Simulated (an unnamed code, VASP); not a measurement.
# One calculation of ZrC4, two programs

Contents of INCAR:

```
  ALGO = Normal
  EDIFF = 1E-6
  EDIFFG = -0.04
  ENCUT = 600
  GGA = PE
  IBRION = 2
  ISIF = 3
  ISMEAR = 0
  LASPH = True
  LCHARG = False
  LREAL = False
  LWAVE = False
  NELM = 60
  NSW = 90
  PREC = Accurate
  SIGMA = 0.1
```

KPOINTS

```
k-points
0
Gamma
  6 6 6
```

The input POSCAR:

```
ZrC4
1.0
   -2.8867735500      2.8867735500      1.8039429400
    2.8867735500     -2.8867735500      1.8039429400
    2.8867735500      2.8867735500     -1.8039429400
Zr C
1 4
Direct
    0.0000000000      0.0000000000      0.0000000000
    0.5981912200      0.8028434700      0.4010346800
    0.8028434700      0.4018087800      0.2046522500
    0.1971565300      0.5981912200      0.7953477500
    0.4018087800      0.1971565300      0.5989653200
```

Input for the unnamed code:

```yaml
crystal:
  lattice:
    - [-2.88677355, 2.88677355, 1.80394294]
    - [2.88677355, -2.88677355, 1.80394294]
    - [2.88677355, 2.88677355, -1.80394294]
  atoms:
    - { symbol: Zr, position: [0.0, 0.0, 0.0] }
    - { symbol: C, position: [0.59819122, 0.80284347, 0.40103468] }
    - { symbol: C, position: [0.80284347, 0.40180878, 0.20465225] }
    - { symbol: C, position: [0.19715653, 0.59819122, 0.79534775] }
    - { symbol: C, position: [0.40180878, 0.19715653, 0.59896532] }
basis:
  ecutwfc: 420
kpoints:
  mp_grid: { grid: [6, 6, 6] }
hamiltonian:
  xc: pbe
scf:
  occupations: { method: gaussian, width: 0.1 }
  lower_state_search: "off"
output:
  forces: true
  stress: true
  eigenvalues: true
relax:
  adjacent_minimum: "off"
  f_tol: 0.04
  max_steps: 70
  cell: { stress_tol: 0.4 }
```

Change from the starting cell: species swapped into the LuAg4 type (I4/m, No. 87).

Alike in both runs: task relaxation of cell and atoms; functional PBE; k mesh 6 × 6 × 6; occupations gaussian, width 0.1 eV; no spin polarisation.

|  | VASP | unnamed code |
| --- | --- | --- |
| version | VASP 6.6.1 | unnamed code |
| potentials or method | VASP PAW PBE potentials, release 64 (Zr_sv, C), cutoff 600 eV | scalar-relativistic, plane waves, PAW |
| valence electrons in the cell | 28 | 28 |

```tsv
	VASP	unnamed code	unnamed code less VASP
gap on the k mesh at the Fermi level, each at its own relaxed structure (eV)	none	none	-
relaxed volume (Å³/atom)	9.94	9.90	-0.043
relaxed cell length with the largest relative difference (Å)	4.169	4.163	-0.0056
```

A gap of «none» marks a metal or a gap that the smearing closes.

Noted on VASP's run: the volume moved by over 15 %.

How long it took:

- unnamed code: 28 s of wall time on 1 thread of an Arm Neoverse V2, started by `dft run input.yaml --threads 1 --pin off --max-ram 2560MiB --backend cpu --events-out ev --progress --plain --runs-dir out`.

Each time is that of a single run on a host shared with other jobs, which can slow it. The unnamed code's time covers its whole relaxation, of 12 steps. The unnamed code was a development build.
